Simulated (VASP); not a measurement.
# InP (hm.eA) (Imm2) in VASP: further runs, part 2 of 2

VASP 6.6.1.

### 5 Single point, PBE

Contents of INCAR:

```
SYSTEM = InP
PREC = Accurate ; ENCUT = 500
EDIFF = 1E-6 ; ISMEAR = 0
SIGMA = 0.02 ; LREAL = .FALSE.
LASPH = .TRUE. ; NELM = 120
ALGO = Normal ; ISIF = 2
LWAVE = .FALSE. ; LCHARG = .FALSE.
GGA = PE ; NBANDS = 26
GGA_COMPAT = .FALSE.
```

Contents of KPOINTS:

```
regular mesh
0
G
  8 6 8
  0 0 0
```

Contents of POSCAR:

```
InP
1.0
    4.1340644896      0.0000000000      0.0000000000
    0.0000000000      5.8464501267      0.0000000000
    0.0000000000      0.0000000000      4.2796555735
In P
2 2
Direct
    0.0000000000      0.0000000000      0.0000000000
    0.5000000000      0.5000000000      0.4999929000
    0.5000000000      0.2500000000      0.0000000000
    1.0000000000      0.7500000000      0.4999929000
```

Potentials or basis: VASP PAW PBE potentials, release 64 (In_d, P).

Started as:

```sh
$ cat potpaw_PBE.64/In_d/POTCAR potpaw_PBE.64/P/POTCAR > POTCAR
$ mpirun -np 1 vasp_std > vasp.out
```

OUTCAR:

```text
SYSTEM = InP
   PREC = Accurate
   ENCUT = 500
   EDIFF = 1E-6
   ISMEAR = 0
   LREAL = .FALSE.
   LASPH = .TRUE.
   NELM = 120
   ISIF = 2
   GGA = PE

 ion  position               nearest neighbor table
   1  0.000  0.000  0.000-   3 2.53   3 2.53   4 2.59   4 2.59
   2  0.500  0.500  0.500-   4 2.53   4 2.53   3 2.59   3 2.59
   3  0.500  0.250  0.000-   1 2.53   1 2.53   2 2.59   2 2.59
   4  0.000  0.750  0.500-   2 2.53   2 2.53   1 2.59   1 2.59

  LATTYP: Found a simple orthorhombic cell.
 ALAT       =     4.1340644896
 B/A-ratio  =     1.0352174196
 C/A-ratio  =     1.4142135764

  Lattice vectors:

 A1 = (  -4.1340644896,   0.0000000000,   0.0000000000)
 A2 = (   0.0000000000,   0.0000000000,   4.2796555735)
 A3 = (   0.0000000000,   5.8464501267,   0.0000000000)

Analysis of symmetry for initial positions (statically):
=====================================================================
 Subroutine PRICEL returns:
 Original cell was already a primitive cell.

 Routine SETGRP: Setting up the symmetry group for a
 simple orthorhombic supercell.

 Subroutine GETGRP returns: Found  4 space group operations
 (whereof  2 operations were pure point group operations)
 out of a pool of  8 trial point group operations.

The static configuration has the point symmetry C_1h.
 The point group associated with its full space group is C_2v.

Analysis of symmetry for dynamics (positions and initial velocities):
=====================================================================
 Subroutine PRICEL returns:
 Original cell was already a primitive cell.

 Routine SETGRP: Setting up the symmetry group for a
 simple orthorhombic supercell.

 Subroutine GETGRP returns: Found  4 space group operations
 (whereof  2 operations were pure point group operations)
 out of a pool of  8 trial point group operations.

The dynamic configuration has the point symmetry C_1h.
 The point group associated with its full space group is C_2v.

 Subroutine INISYM returns: Found  4 space group operations
 (whereof  2 operations are pure point group operations),
 and found     1 'primitive' translations

----------------------------------------------------------------------------------------

                                     Primitive cell

  volume of cell :     103.4376

  direct lattice vectors                    reciprocal lattice vectors
     4.134064490  0.000000000  0.000000000     0.241892695  0.000000000  0.000000000
     0.000000000  5.846450127  0.000000000     0.000000000  0.171043963  0.000000000
     0.000000000  0.000000000  4.279655574     0.000000000  0.000000000  0.233663664

  length of vectors
     4.134064490  5.846450127  4.279655574     0.241892695  0.171043963  0.233663664

  position of ions in fractional coordinates (direct lattice)
     0.000000000  0.000000000  0.000000000
     0.500000000  0.500000000  0.499992900
     0.500000000  0.250000000  0.000000000
     0.000000000  0.750000000  0.499992900

  ion indices of the primitive-cell ions
   primitive index   ion index
                 1           1
                 2           2
                 3           3
                 4           4

[... 25 lines left out ...]

 Following reciprocal coordinates:
            Coordinates               Weight
  0.000000  0.000000  0.000000      1.000000
  0.125000  0.000000  0.000000      2.000000
  0.250000  0.000000  0.000000      2.000000
  0.375000  0.000000  0.000000      2.000000
  0.500000  0.000000  0.000000      1.000000
  0.000000  0.166667  0.000000      2.000000
[... 16 lines left out ...]
  0.250000  0.000000  0.125000      4.000000
  0.375000  0.000000  0.125000      4.000000
 [... further k-points ...]
   k-points           NKPTS =    100   k-points in BZ     NKDIM =    100   number of bands    NBANDS=     26
   number of dos      NEDOS =    301   number of ions     NIONS =      4
   total plane-waves  NPLWV =  46080
   dimension x,y,z NGX =    30 NGY =   48 NGZ =   32
   dimension x,y,z NGXF=    60 NGYF=   96 NGZF=   64
   ions per type =               2   2
   NGX,Y,Z   is equivalent  to a cutoff of  12.06, 13.65, 12.43 a.u.
   NGXF,Y,Z  is equivalent  to a cutoff of  24.13, 27.30, 24.86 a.u.
 SYSTEM =  InP
   PREC   = accura    normal or accurate (medium, high low for compatibility)
   ISTART =      0    job   : 0-new  1-cont  2-samecut
   ICHARG =      2    charge: 1-file 2-atom 10-const
   ISPIN  =      1    spin polarized calculation?
   LNONCOLLINEAR =      F non collinear calculations
   LSORBIT =      F    spin-orbit coupling
   LASPH  =      T    aspherical Exc in radial PAW
   ENCUT  =  500.0 eV  36.75 Ry    6.06 a.u.   7.54 10.66  7.80*2*pi/ulx,y,z
   NELM   =    120;   NELMIN=  2; NELMDL= -5     # of ELM steps
   EDIFF  = 0.1E-05   stopping-criterion for ELM
   LREAL  =      F    real-space projection
   EDIFFG = 0.1E-04   stopping-criterion for IOM
   NSW    =      0    number of steps for IOM
   IBRION =     -1    ionic relax: 0-MD 1-quasi-New 2-CG
   NFREE  =      0    steps in history (QN), initial steepest desc. (CG)
   ISIF   =      2    stress and relaxation
   ISYM   =      2    0-nonsym 1-usesym 2-fastsym
   POTIM  = 0.5000    time-step for ionic-motion
   TEBEG  =    0.0;   TEEND  =   0.0 temperature during run
   PSTRESS=    0.0 pullay stress
   NELECT =      36.0000    total number of electrons
   NUPDOWN=      -1.0000    fix difference up-down
   EMIN   =  10.00;   EMAX   =-10.00  energy-range for DOS
   EFERMI =   0.00;   METHOD = LEGACY
   ISMEAR =     0;   SIGMA  =   0.02  broadening in eV -4-tet -1-fermi 0-gaus
   EFERMI_NEDOS =   21; number of points for ismear=-14 and -15
   IALGO  =     38    algorithm
   IMIX   =      4    mixing-type and parameters
     AMIX     =   0.40;   BMIX     =  1.00
     AMIX_MAG =   1.60;   BMIX_MAG =  1.00
  volume/ion in A,a.u.               =      25.86       174.51
  Fermi-wavevector in a.u.,A,eV,Ry     =   1.151550  2.176114 18.042250  1.326068
  Thomas-Fermi vector in A             =   2.288207
   LORBIT       =      0    0 simple, 1 ext, 2 COOP (PROOUT), +10 PAW based schemes
   GGA     = PE    functional components
   LHFCALC =     F    Hartree Fock is set to
   AEXX    =    0.0000 exact exchange contribution
   IVDW    =     0    specifies the selected vdW correction
   LEPSILON=     F    determine dielectric tensor
   LRPA    =     F    only Hartree local field effects (RPA)
 non-spin polarized calculation
 Gauss-broadening in eV      SIGMA  =   0.02
  energy-cutoff  :      500.00
  volume of cell :      103.44
 maximum number of plane-waves:      2652
   NGX = 15   NGY = 21   NGZ = 15

 number of electron      35.9999989 magnetization

 Free energy of the ion-electron system (eV)
  ---------------------------------------------------
  ext. energy  EPLUGINS =         0.00000000
  ---------------------------------------------------
  free energy    TOTEN  =       -16.77735592 eV

  energy without entropy =      -16.77735592  energy(sigma->0) =      -16.77735592

 E-fermi :   5.0754     XC(G=0):  -9.1639

 val. band max:        4.9308781549   @ k =   0.0000   0.0000   0.0000
 cond. band min:       5.4501315719   @ k =   0.0000   0.0000   0.0000
 fundamental gap:      0.5192534171
 Fermi energy:         5.0753561220

 k-point     1 :       0.0000    0.0000    0.0000
  band No.  band energies     occupation
      1      -9.4100      2.00000
      2      -9.2511      2.00000
      3      -9.2370      2.00000
      4      -9.2343      2.00000
      5      -9.1590      2.00000
      6      -9.1513      2.00000
[... 685 lines left out ...]
     25      10.9462      0.00000
     26      12.5082      0.00000

 [... further k-points ...]

------------------------ aborting loop because EDIFF is reached ----------------------------------------

  FORCE on cell =-STRESS in cart. coord.  units (eV):
  Direction    XX          YY          ZZ          XY          YZ          ZX
  --------------------------------------------------------------------------------------
  -------------------------------------------------------------------------------------
  Total        2.2657365      1.2104424     -0.6634151      0.0000000      0.0000000      0.0000000
  in kB       35.0947101     18.7489265    -10.2758473      0.0000000      0.0000000      0.0000000
  external PRESSURE =      14.5225964 kB  Pullay stress =       0.0000000 kB

 VOLUME and BASIS-vectors are now :
 -----------------------------------------------------------------------------
  energy-cutoff  :      500.00
  volume of cell :      103.44
      direct lattice vectors                 reciprocal lattice vectors
     4.134064490  0.000000000  0.000000000     0.241892695  0.000000000  0.000000000
     0.000000000  5.846450127  0.000000000     0.000000000  0.171043963  0.000000000
     0.000000000  0.000000000  4.279655574     0.000000000  0.000000000  0.233663664

 POSITION                                       TOTAL-FORCE (eV/Angst)
 -----------------------------------------------------------------------------------
      0.00000      0.00000      0.00000         0.000000     -0.263429     -0.000181
      2.06703      2.92323      2.13980         0.000000     -0.263429      0.000181
      2.06703      1.46161      0.00000         0.000000      0.263429     -0.000227
      0.00000      4.38484      2.13980         0.000000      0.263429      0.000227
 -----------------------------------------------------------------------------------
    total drift:                                0.000000     -0.000113     -0.000000

  FREE ENERGIE OF THE ION-ELECTRON SYSTEM (eV)
  ---------------------------------------------------
  free  energy   TOTEN  =       -16.7773559156 eV

  energy  without entropy=      -16.7773559156  energy(sigma->0) =      -16.77735592
```

Wall time 6.9 min (1 thread of AMD EPYC 7R13, shared host); peak memory 0.31 GiB.

What came out:

| Property | Result |
| --- | --- |
| Free energy | -16.7774 eV |
| Pressure | 1.5 GPa |
| Largest force | 0.263 eV/Å |
| Band gap on the k mesh | 0.52 eV |

Forces in eV/Å, atoms in the order of the input:
```
In   0.000 -0.263  0.000
In   0.000 -0.263  0.000
P    0.000  0.263  0.000
P    0.000  0.263  0.000
```

Levels at points of the mesh, in eV from the valence-band top:
```tsv
k point	band 14	band 15	band 16	band 17	band 18	band 19	band 20	band 21	band 22	band 23
(0.00, 0.00, 0.00)	-2.46	-2.18	-0.10	-0.02	0.00	0.52	1.64	2.21	3.86	4.06
(0.50, 0.00, 0.00)	-4.76	-2.68	-2.68	-1.14	-1.14	2.69	2.69	4.98	4.98	5.41
(0.00, 0.50, 0.00)	-3.30	-1.54	-1.54	-1.32	-1.32	2.37	2.37	3.07	3.07	6.18
(0.50, 0.50, 0.00)	-5.64	-1.08	-1.08	-0.98	-0.98	1.28	1.28	4.55	4.55	4.90
(0.00, 0.00, 0.50)	-4.65	-2.72	-2.72	-1.01	-1.01	3.01	3.01	4.97	4.97	5.63
(0.50, 0.00, 0.50)	-5.70	-2.24	-2.24	-2.22	-2.22	1.81	1.81	2.28	2.28	8.77
(0.00, 0.50, 0.50)	-5.60	-0.95	-0.95	-0.85	-0.85	1.51	1.51	4.77	4.77	4.89
(0.50, 0.50, 0.50)	-5.55	-2.87	-2.87	-2.82	-2.82	4.31	4.31	4.32	4.32	5.62
```

Caveat: spin-orbit coupling is left out, which moves the levels of the heavy elements.

### 6 Summary

```tsv
cell	k mesh	smearing	gap on the mesh (eV)	pressure (GPa)	largest force (eV/Å)
a = 4.134, b = 5.846, c = 4.280 Å, 4 atoms	4 × 4 × 4	gaussian 0.1 eV	0.52	1.5	0.26
a = 4.134, b = 5.846, c = 4.271 Å, 4 atoms	8 × 6 × 8	gaussian 0.02 eV	0.48	1.5	-
a = 4.134, b = 5.846, c = 4.280 Å, 4 atoms	8 × 6 × 8	gaussian 0.02 eV	0.52	1.5	0.26
```

Alike in all rows: task single point; level PBE; potentials or basis VASP PAW PBE potentials, release 64 (In_d, P); no spin polarisation; cutoff (eV) 500.

Caveats: spin-orbit coupling is left out, which moves the levels of the heavy elements.

Total energies depend on the potentials used, so only differences within one code and one set of settings carry meaning.
